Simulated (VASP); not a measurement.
**K2NaAsSe2: single point with r2SCAN**

Crystal: K2NaAsSe2.

```
Na Se As K
1.0
    -0.06326   -0.25163    6.94777
     6.59390    0.09703   -0.06314
     3.43812    7.90804   -3.78903
Na Se As K
2 4 2 4
Direct
  0.22150 0.01852 0.95319
  0.75267 0.95749 0.01204
  0.60165 0.61399 0.21820
  0.33071 0.39181 0.75572
  0.90590 0.83596 0.80856
  0.05851 0.20729 0.18855
  0.71122 0.53470 0.97524
  0.21566 0.47925 0.00850
  0.83413 0.40911 0.66365
  0.19078 0.60084 0.35404
  0.68756 0.07118 0.30822
  0.33586 0.91380 0.64325
```

```
Program             : VASP 6.6.1
Task                : single point
Functional          : r2SCAN
Potentials or basis : VASP PAW PBE potentials, release 64 (Na_pv, Se, As, K_sv)
Cutoff              : 520 eV
k mesh              : 3 × 3 × 3, shifted
Occupations         : fermi-dirac, width 0.1 eV
Spin                : no spin polarisation
```

The pressure is 2.1 GPa and the largest force is 1.142 eV/Å. The band gap on the k mesh is zero (bands 42 and 43 overlap by 0.13 eV).

Forces in eV/Å, atoms in the order of the input:
```
Na   0.359  0.821  0.621
Na   0.351 -0.297 -0.203
Se   0.504  0.408  0.231
Se  -0.575 -0.279  0.795
Se  -0.651 -0.788 -0.510
Se  -0.219  0.184  0.838
As   0.428 -0.242 -0.838
As  -0.616  0.745 -0.141
K    0.206 -0.263 -0.378
K   -0.338 -0.323  0.041
K    0.267  0.272 -0.281
K    0.284 -0.239 -0.174
```

Stress tensor (GPa, compression positive):
```
-0.10  0.53  0.02
 0.53  1.93  1.15
 0.02  1.15  4.47
```

Levels at points of the mesh, in eV from the Fermi level:
| k point | band 38 | band 39 | band 40 | band 41 | band 42 | band 43 | band 44 | band 45 | band 46 | band 47 |
| --- | --- | --- | --- | --- | --- | --- | --- | --- | --- | --- |
| (0.00, 0.50, 0.00) | -2.78 | -2.15 | -1.83 | -0.28 | 0.05 | 0.16 | 0.28 | 0.71 | 1.25 | 2.16 |

Wall time 23 min on 1 thread of Intel(R) Xeon(R) Platinum 8259CL CPU @ 2.50GHz (Skylake/Cascade Lake), with other jobs on the host, peak memory 0.63 GiB.

Caveat: the PAW data sets were made with another functional, which shifts forces and pressure a little.
